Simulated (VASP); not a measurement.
A run of VASP 6.6.1 is set up as follows.

File INCAR:

```
PREC     = Accurate       # precision mode
ENCUT    = 500            # plane-wave cutoff, eV
EDIFF    = 1E-6           # SCF threshold, eV
ISMEAR   = -1             # smearing method
SIGMA    = 0.05           # smearing width, eV
LREAL    = F              # projectors in reciprocal space
LASPH    = T              # aspherical terms in the spheres
NELM     = 120            # most SCF steps
ALGO     = Normal         # electronic algorithm
ISIF     = 2              # what is computed and relaxed
LWAVE    = F              # write WAVECAR
LCHARG   = T              # write CHGCAR
GGA      = PE             # functional
LELF     = T              # ELF
LVHAR    = T            
NBANDS   = 16             # bands
GGA_COMPAT= F
```

File KPOINTS:

```
regular mesh
0
Gamma
  6 6 6
```

Contents of POSCAR:

```
GaP
1.0
   -0.0090841667      2.7252500000      2.7252500000
    2.7252500000     -0.0090841667      2.7252500000
    2.7161658333      2.7161658333      0.0000000000
Ga P
1 1
Direct
    0.0000000000      0.0000000000      0.0000000000
    0.2500000000      0.2500000000      0.2500000000
```

Potentials or basis: VASP PAW PBE potentials, release 64 (Ga_d, P).

Run with:

```sh
$ cat potpaw_PBE.64/Ga_d/POTCAR potpaw_PBE.64/P/POTCAR > POTCAR
$ mpirun -np 1 vasp_std > vasp.out
```

(1) Estimate the pressure.

(2) Predict the largest force.

(3) Predict the band gap on the k mesh.

## Answers

(1) 2.4 GPa.

(2) 0.051 eV/Å.

(3) 1.63 eV (least direct gap 1.81 eV).

Time and hardware: the PBE single point behind this (2 atoms in its input) needed 58 s of wall time on one MPI rank of AMD EPYC 7R13. The host was shared with other jobs, which can slow a run.
